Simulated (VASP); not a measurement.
# MgI2: single point with PBE+D3(BJ)

The system is MgI2.

```xyz
3
Lattice="4.1249 0.0000 0.0000 -2.0625 3.5723 0.0000 0.0000 0.0000 6.8329" Properties=species:S:1:pos:R:3 pbc="T T T"
Mg    0.0000    0.0000    0.0000
I     0.0000    2.3815    5.1559
I     2.0625    1.1908    1.6771
```

| Property | Result |
| --- | --- |
| Program | VASP 6.6.1 |
| Task | single point |
| Functional | PBE |
| Dispersion | D3(BJ) |
| Potentials or basis | VASP PAW PBE potentials, release 64 (Mg, I) |
| Cutoff | 600 eV |
| k mesh | 6 × 6 × 4 |
| Occupations | gaussian, width 0.02 eV |
| Spin | no spin polarisation |
| Dipole correction | no |
| Further INCAR settings | ALGO = Normal; EDIFF = 1e-06; NBANDS = 15 |

The pressure is -0.1 GPa. The largest force is 0.010 eV/Å. The band gap on the k mesh is 3.52 eV (least direct gap 3.75 eV) and the dispersion energy per atom is -0.315 eV.

Forces in eV/Å, atoms in the order of the input:
```
Mg   0.000  0.000  0.000
I    0.000  0.000  0.010
I    0.000  0.000 -0.010
```

Levels at points of the mesh, in eV from the valence-band top:
```tsv
k point	band 4	band 5	band 6	band 7	band 8	band 9	band 10	band 11	band 12	band 13
(0.00, 0.00, 0.00)	-0.43	-0.43	-0.05	-0.05	0.00	3.75	4.80	6.75	6.75	7.44
(0.50, 0.00, 0.00)	-2.86	-1.95	-1.39	-0.96	-0.45	3.65	5.32	5.44	6.92	7.96
(0.00, 0.00, 0.50)	-1.55	-0.32	-0.32	-0.16	-0.16	4.74	4.90	6.55	6.55	7.82
(0.50, 0.00, 0.50)	-3.28	-1.20	-1.15	-0.84	-0.72	3.54	5.17	5.63	6.02	7.75
```

Wall time 62 s on 1 thread of Intel(R) Xeon(R) Processor (Emerald Rapids), with other jobs on the host, peak memory 0.27 GiB.

Caveat: spin-orbit coupling is left out, which moves the levels of the heavy elements. PBE gaps usually lie below the measured ones, often by a third to a half.
